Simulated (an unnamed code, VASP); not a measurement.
# Zr in VASP and in the unnamed code

Contents of POSCAR:

```
Zr
1.0
    0.0000000000      2.2550000000      2.1197000000
    2.2550000000      0.0000000000      2.1197000000
    2.2550000000      2.2550000000      0.0000000000
Zr
1
Direct
    0.0000000000      0.0000000000      0.0000000000
```

File INCAR.step1:

```
SYSTEM = Zr
PREC     = Accurate       ! precision mode
ENCUT    = 520            ! plane-wave cutoff, eV
ISMEAR   = 0              ! smearing method
SIGMA    = 0.15           ! smearing width, eV
LREAL    = .False.        ! projectors in reciprocal space
LASPH    = .True.         ! aspherical terms in the spheres
NELM     = 60             ! most SCF steps
NBANDS   = 12             ! bands
GGA      = PE             ! functional
ALGO     = Normal         ! electronic algorithm
EDIFF    = 1E-4           ! SCF threshold, eV
LWAVE    = .True.         ! write WAVECAR
LCHARG   = .False.        ! write CHGCAR
```

INCAR.step2

```
SYSTEM = Zr
PREC     = Accurate       ! precision mode
ENCUT    = 520            ! plane-wave cutoff, eV
EDIFF    = 1E-7           ! SCF threshold, eV
ISMEAR   = 0              ! smearing method
SIGMA    = 0.15           ! smearing width, eV
LREAL    = .False.        ! projectors in reciprocal space
LASPH    = .True.         ! aspherical terms in the spheres
NELM     = 60             ! most SCF steps
ALGO     = Normal         ! electronic algorithm
ISIF     = 2              ! what is computed and relaxed
LWAVE    = .False.        ! write WAVECAR
LCHARG   = .True.         ! write CHGCAR
METAGGA  = R2SCAN         ! meta-GGA
LMIXTAU  = .True.       
LELF     = .True.         ! ELF
LVHAR    = .True.       
NBANDS   = 12             ! bands
ISTART   = 1
```

The input KPOINTS:

```
Automatic mesh
0
Gamma
  18 18 18
  0 0 0
```

Input for the unnamed code:

```yaml
crystal:
  lattice:
    - [0.0, 2.255, 2.1197]
    - [2.255, 0.0, 2.1197]
    - [2.255, 2.255, 0.0]
  atoms:
    - { symbol: Zr, position: [0.0, 0.0, 0.0] }
basis:
  ecutwfc: 500
kpoints:
  mp_grid: { grid: [18, 18, 18] }
hamiltonian:
  xc: r2scan
scf:
  occupations: { method: gaussian, width: 0.15 }
output:
  forces: true
  stress: true
  eigenvalues: true
```

Change from the starting cell: strain -0.0600 x Voigt [0, 0, 1, 0, 0, 0], atoms carried along.

Alike in both runs: task single point; functional r2SCAN; k mesh 18 × 18 × 18; occupations gaussian, width 0.15 eV; no spin polarisation.

|  | VASP | unnamed code |
| --- | --- | --- |
| version | VASP 6.6.1 | unnamed code |
| potentials or method | VASP PAW PBE potentials, release 64 (Zr_sv) | scalar-relativistic, plane waves, PAW |
| plane-wave cutoff (eV) | 520 | 500 |
| valence electrons in the cell | 12 | 12 |

VASP gave:

- gap on the k mesh at the Fermi level (eV): none
- pressure (GPa): 7.9
- traceless stress, the component that is largest in VASP (GPa): 1.33

**Question.** What did the unnamed code give for the same quantities?

**Answer.** gap on the k mesh at the Fermi level (eV): none; pressure (GPa): 7.9; traceless stress, the component that is largest in VASP (GPa): 1.32.

VASP's potentials were made for PBE, not for r2SCAN. A gap of «none» marks a metal or a gap that the smearing closes.
